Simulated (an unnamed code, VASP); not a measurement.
**Two plane-wave programs on Pb**

INCAR

```
  PREC = Accurate
  ENCUT = 520
  EDIFF = 1E-6
  ISMEAR = 0
  SIGMA = 0.1
  LREAL = F
  LASPH = T
  NELM = 80
  ALGO = Fast
  ISIF = 2
  LWAVE = F
  LCHARG = F
  GGA = PE
  NBANDS = 13
```

The input KPOINTS:

```
regular mesh
0
Gamma
  16 16 16
```

The input POSCAR:

```
Pb
1.0
   -1.9631690025      1.9631690025      1.9631690025
    1.9631690025     -1.9631690025      1.9631690025
    1.9631690025      1.9631690025     -1.9631690025
Pb
1
Direct
    0.0000000000      0.0000000000      0.0000000000
```

Input for the unnamed code:

```yaml
crystal:
  lattice:
    - [-1.9631690025, 1.9631690025, 1.9631690025]
    - [1.9631690025, -1.9631690025, 1.9631690025]
    - [1.9631690025, 1.9631690025, -1.9631690025]
  atoms:
    - { symbol: Pb, position: [0.0, 0.0, 0.0] }
basis:
  ecutwfc: 420
kpoints:
  mp_grid: { grid: [16, 16, 16] }
hamiltonian:
  xc: pbe
scf:
  occupations: { method: gaussian, width: 0.1 }
output:
  forces: true
  stress: true
  eigenvalues: true
  populations: true
```

Alike in both runs: task single point; functional PBE; k mesh 16 × 16 × 16; occupations gaussian, width 0.1 eV; no spin polarisation.

|  | VASP | unnamed code |
| --- | --- | --- |
| version | VASP 6.6.1 | unnamed code |
| potentials or method | VASP PAW PBE potentials, release 64 (Pb_d) | scalar-relativistic, plane waves, PAW |
| plane-wave cutoff (eV) | 520 | 420 |
| valence electrons in the cell | 14 | 14 |

```tsv
	VASP	unnamed code	unnamed code less VASP
gap on the k mesh at the Fermi level (eV)	none	none	-
pressure (GPa)	2.3	2.3	+0.03
```

A gap of «none» marks a metal or a gap that the smearing closes.

Spin-orbit coupling is off throughout.
